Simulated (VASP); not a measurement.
Wanted: the native input for a VASP 6.6.1 run.

```
Task                   : single point
Functional             : PBEsol
Potentials or basis    : VASP PAW PBE potentials, release 64 (Mg, S)
Cutoff                 : 600 eV
k mesh                 : 6 × 4 × 6
Occupations            : gaussian, width 0.02 eV
Spin                   : no spin polarisation
Dipole correction      : no
Further INCAR settings : ALGO = Normal; EDIFF = 1e-06; NBANDS = 16
```

The structure of MgS lies in POSCAR:

```
MgS
1.0
    4.1189890000      0.0000000000      0.0000000000
    0.0000000000      5.8251301101      0.0000000000
    0.0000000000      0.0000000000      3.9006924950
Mg S
2 2
Direct
    0.0000000000      0.0000000000      0.0000000000
    0.5000000000      0.5000000000      0.4999970000
    0.5000000000      0.2500000000      0.0000000000
    0.0000000000      0.7500000000      0.4999970000
```

The input as run:

INCAR

```
SYSTEM = MgS
ALGO = Normal
EDIFF = 1E-6
ENCUT = 600
GGA = PS
GGA_COMPAT = .False.
ISIF = 2
ISMEAR = 0
LASPH = .True.
LCHARG = .False.
LREAL = .False.
LWAVE = .False.
NBANDS = 16
NELM = 120
PREC = Accurate
SIGMA = 0.02
```

KPOINTS

```
k-points
0
Gamma
  6 4 6
  0 0 0
```

Potentials or basis: VASP PAW PBE potentials, release 64 (Mg, S).

Command:

```sh
$ cat potpaw_PBE.64/Mg/POTCAR potpaw_PBE.64/S/POTCAR > POTCAR
$ mpirun -np 1 vasp_std > vasp.out
```

Results of the run:

```json
{
 "Pressure": "-1.9 GPa",
 "Largest force": "0.277 eV/Å",
 "Band gap on the k mesh": "3.00 eV"
}
```

Caveat: the stress differs along the axes, from -4 to 1 GPa; the PAW data sets were made with another functional, which shifts forces and pressure a little.

Run time: 82 s on 1 thread of Intel Xeon 8481C, on a shared host, peak memory 0.27 GiB.
